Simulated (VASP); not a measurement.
Runs of VASP 6.6.1 on ThH. The structure is that of space group Fm-3m (No. 225), or close to it. The cells are those of the table. 

```csv
cell,gap on the mesh (eV),pressure (GPa)
"a = 3.797 Å, angles 60.0°, 2 atoms",none,(b)
"a = 3.670 Å, angles 60.0°, 2 atoms",none,-3.1
"a = 3.622 Å, angles 60.0°, 2 atoms",none,(a)
"a = 3.733 Å, angles 60.0°, 2 atoms",none,-6.9
"a = 3.929 Å, angles 60.0°, 2 atoms",none,-14.1
```

Alike in all rows: task single point; level PBEsol; potentials or basis VASP PAW PBE potentials, release 64 (Th, H); no spin polarisation; k mesh 6 × 6 × 6; cutoff (eV) 500; smearing gaussian 0.05 eV.

Q: Fill in the values left out.

A: (a) 0.1; (b) -9.8.

Caveats: the PAW data sets were made with another functional, which shifts forces and pressure a little; spin-orbit coupling is left out, which moves the levels of the heavy elements; an odd number of electrons without spin polarisation forces a metal; a magnetic or distorted state may lie lower; the cell stands under tension (at least some runs).

A k mesh can miss the band edges, and the runs leave out spin-orbit coupling on Th.

A gap of «none» marks levels without a gap at the run's occupations.

Cost: 5 timed runs behind this (PBEsol single point; inputs of 2 atoms) needed 8.3 to 11 s of wall time each (median 9.1 s), on one MPI rank of AMD EPYC 7R13 (Zen 3). Launch command: `mpirun -np 1 vasp_std > vasp.out`. The hosts were shared, so the times are rough.
